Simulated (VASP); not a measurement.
Crystal: BP.

```
CELL_PARAMETERS angstrom
0.00000 2.27000 2.27000
2.27000 0.00000 2.27000
2.27000 2.27000 0.00000
ATOMIC_POSITIONS crystal
B 0.00000 0.00000 0.00000
P 0.25000 0.25000 0.25000
```

| Property | Result |
| --- | --- |
| Program | VASP 6.6.1 |
| Task | relaxation of cell and atoms |
| Functional | LDA |
| Potentials or basis | VASP PAW LDA potentials, release 64 (B, P) |
| Cutoff | 500 eV |
| k mesh | 8 × 8 × 8 |
| Occupations | gaussian, width 0.01 eV |
| Spin | no spin polarisation |

At the start: pressure -5.5 GPa; volume 11.70 Å³/atom.

Q: How do energy, volume and symmetry change on relaxing?

A: Over 3 steps the energy falls by 6.8 meV/atom and the volume is 11.31 Å³/atom (-3.3 %); space group F-43m (No. 216, to 0.1 Å) before and after.

Step by step:
```
step  energy change (eV)  largest force (eV/Å)  pressure (GPa)  volume (Å³)
   1              0.0000                0.0000           -5.50        23.39
   2             -0.0055                0.0000            4.65        22.06
   3             -0.0136                0.0000           -0.02        22.63
```

Final structure:
```cif
data_structure
_symmetry_space_group_name_H-M 'P 1'
_symmetry_Int_Tables_number 1
_cell_length_a 3.1748
_cell_length_b 3.1748
_cell_length_c 3.1748
_cell_angle_alpha 60.000
_cell_angle_beta 60.000
_cell_angle_gamma 60.000
_cell_volume 22.63
loop_
_atom_site_label
_atom_site_type_symbol
_atom_site_fract_x
_atom_site_fract_y
_atom_site_fract_z
_atom_site_occupancy
B1 B 0.00000 0.00000 0.00000 1
P1 P 0.25000 0.25000 0.25000 1
```

Cost: the LDA cell relaxation behind this (2 atoms in its input) took 10 s of wall time on one MPI rank of Intel Xeon 8481C. Launch command: `mpirun -np 1 vasp_std > vasp.out`. The host was shared with other jobs.
